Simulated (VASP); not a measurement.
Input of a VASP 6.6.1 run:

File INCAR:

```
ALGO = Normal
EDIFF = 1E-6
ENCUT = 520
GGA = PE
GGA_COMPAT = F
ISIF = 2
ISMEAR = 0
LASPH = T
LCHARG = F
LREAL = Auto
LWAVE = F
NBANDS = 89
NELM = 120
PREC = Accurate
SIGMA = 0.01
```

The input KPOINTS:

```
Automatic mesh
0
Gamma
  1 1 1
  0.25 0.25 0.25
```

The input POSCAR:

```
Al14GeN16
1.0
    6.2595139128      0.0000000578      0.0000000000
   -3.1297570064      5.4208980350      0.0000000000
    0.0000000000      0.0000000000     10.0348065929
Ge N Al
1 16 14
Direct
    0.3277662494      0.1726605461      0.2591385226
    0.3167618903      0.1838077184      0.4400895436
    0.1613820636      0.3383913622      0.1939119819
    0.3314684340      0.1684960323      0.9427831195
    0.1667823161      0.3337643389      0.7039872880
    0.4278165074      0.7998284999      0.4253043259
    0.1681984594      0.8378704852      0.1890229475
    0.3334834153      0.6729559573      0.9430859302
    0.1726357399      0.8344960922      0.6905000931
    0.6996764654      0.0718180296      0.4247135244
    0.6626789116      0.3328942075      0.1889959134
    0.8267796959      0.1664003273      0.9430754366
    0.6655946216      0.3270254689      0.6904236355
    0.8474080776      0.6530456854      0.4398182059
    0.6734836524      0.8268685342      0.1826582027
    0.8346056413      0.6653257140      0.9404048131
    0.6730012010      0.8268608302      0.6982590049
    0.3288120789      0.1714731976      0.7494357651
    0.1640592606      0.3358798245      0.9920065415
    0.3485085549      0.6823156830      0.2472120611
    0.1819860764      0.8586914167      0.5032235095
    0.3308006518      0.6595842091      0.7493624642
    0.1683460403      0.8369779073      0.9974320301
    0.8177706517      0.1518540329      0.2469599114
    0.6418611899      0.3182701962      0.5030597652
    0.8407289006      0.1693334420      0.7494293796
    0.6630944161      0.3318441788      0.9974109152
    0.8343012202      0.6665128137      0.2509186634
    0.6893451907      0.8110568754      0.5155911340
    0.8394487847      0.6605352112      0.7523301664
    0.6681528716      0.8318018409      0.9947359033
```

Potentials or basis: VASP PAW PBE potentials, release 64 (Ge_d, N, Al).

The run is started by

```bash
$ cat potpaw_PBE.64/Ge_d/POTCAR potpaw_PBE.64/N/POTCAR potpaw_PBE.64/Al/POTCAR > POTCAR
$ mpirun -np 1 vasp_std > vasp.out
```

Estimate the band gap on the k mesh.

2.39 eV.

Estimate the pressure.

1.1 GPa.

Forces on the atoms (eV/Å):
```
Ge   0.016 -0.004  0.053
N    0.140 -0.090 -0.068
N   -0.200  0.144  0.012
N    0.182 -0.100  0.040
N   -0.250  0.112 -0.008
N   -0.082 -0.106 -0.073
N   -0.104  0.082  0.018
N    0.199 -0.109 -0.041
N   -0.157  0.073  0.047
N    0.056  0.138  0.013
N   -0.114  0.009  0.014
N    0.216 -0.107 -0.036
N   -0.144  0.131  0.043
N    0.162 -0.096  0.037
N   -0.133  0.066 -0.048
N    0.212 -0.109  0.022
N   -0.139  0.104 -0.130
Al   0.119 -0.076  0.042
Al  -0.119  0.064 -0.014
Al   0.087 -0.081 -0.030
Al  -0.184  0.007 -0.021
Al   0.095 -0.095  0.017
Al  -0.119  0.090 -0.001
Al   0.102 -0.041 -0.037
Al  -0.098  0.147 -0.013
Al   0.140 -0.040  0.005
Al  -0.146  0.052  0.005
Al   0.123 -0.070  0.021
Al   0.120 -0.067  0.117
Al   0.153 -0.098 -0.018
Al  -0.132  0.070  0.032
```

Caveat: the k points lie up to 0.58 Å⁻¹ apart.

Timing: the PBE single point behind this (31 atoms in its input) needed 5.9 min of wall time on one MPI rank of Intel Xeon 8481C. The host was shared with other jobs, which can slow a run.
